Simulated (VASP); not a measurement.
ZrS2: single point with PBE+D3(BJ)

Slab: ZrS2, a slab with vacuum.

```
Zr S
1.0
     3.54172    0.00000    0.00000
    -1.77086    3.06722    0.00000
     0.00000    0.00000   23.80282
Zr S
2 4
Direct
  0.00000 0.00000 0.25525
  0.16667 0.66667 0.52587
  0.33333 0.66667 0.32145
  0.33333 0.66667 0.18905
  0.50000 0.33333 0.59207
  0.50000 0.33333 0.45967
```

| Quantity | Value |
| --- | --- |
| Program | VASP 6.6.1 |
| Task | single point |
| Functional | PBE |
| Dispersion | D3(BJ) |
| Potentials or basis | VASP PAW PBE potentials, release 64 (Zr_sv, S) |
| Cutoff | 400 eV |
| k mesh | 9 × 9 × 1 |
| Occupations | gaussian, width 0.05 eV |
| Spin | no spin polarisation |
| Dipole correction | yes |
| Further INCAR settings | ALGO = Normal; EDIFF = 1e-06; NBANDS = 33; NELMDL = -8 |

```
Largest force              : 0.055 eV/Å
Band gap on the k mesh     : 0.77 eV, indirect (least direct gap 1.06 eV)
Dispersion energy per atom : -0.294 eV
```

Forces in eV/Å, atoms in the order of the input:
```
Zr  -0.006  0.002  0.055
Zr   0.001 -0.003 -0.049
S   -0.020  0.013  0.035
S    0.009 -0.004  0.000
S   -0.007  0.005 -0.007
S    0.023 -0.013 -0.033
```

Levels at points of the mesh, in eV from the valence-band top:
| k point | band 22 | band 23 | band 24 | band 25 | band 26 | band 27 |
| --- | --- | --- | --- | --- | --- | --- |
| (0.00, 0.00, 0.00) | -0.75 | -0.74 | -0.14 | 2.11 | 2.43 | 3.60 |

It took 12 min on 1 thread of AMD EPYC 7R13, on a shared host, peak memory 0.38 GiB.
